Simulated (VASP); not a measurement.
A run of VASP 6.6.1 is set up as follows.

Contents of INCAR:

```
  PREC = Accurate
  ENCUT = 520
  EDIFF = 1E-6
  ISMEAR = 0
  SIGMA = 0.05
  LREAL = False
  LASPH = True
  NELM = 100
  ALGO = Normal
  ISIF = 2
  LWAVE = False
  LCHARG = False
  GGA = PE
  NBANDS = 16
```

The input KPOINTS:

```
regular mesh
0
Gamma
  6 6 6
```

Contents of POSCAR:

```
AcC2
1.0
   -2.0486822335      2.0486822335      3.3994038815
    2.0486822335     -2.0486822335      3.3994038815
    2.0486822335      2.0486822335     -3.3994038815
Ac C
1 2
Direct
    0.0000000000      0.0000000000      0.0000000000
    0.4047586341      0.4047586341      0.0000000000
    0.5952413659      0.5952413659      0.0000000000
```

Potentials or basis: VASP PAW PBE potentials, release 64 (Ac, C).

The run is started by

```sh
$ cat potpaw_PBE.64/Ac/POTCAR potpaw_PBE.64/C/POTCAR > POTCAR
$ mpirun -np 1 vasp_std > vasp.out
```

**Question.** What does it give for the band gap on the k mesh?

**Answer.** Zero (an odd number of electrons rules out a gap without spin polarisation).

**Question.** Predict the largest force.

**Answer.** 0.116 eV/Å.

Forces on the atoms (eV/Å):
```
Ac   0.000  0.000  0.000
C    0.000  0.000 -0.116
C    0.000  0.000  0.116
```

Caveat: spin-orbit coupling is left out, which moves the levels of the heavy elements; an odd number of electrons without spin polarisation forces a metal; a magnetic or distorted state may lie lower.

Timing: the PBE single point behind this (3 atoms in its input) took 40 s on one MPI rank of Intel Xeon Platinum 8259CL (Skylake/Cascade Lake). The host was shared with other jobs.
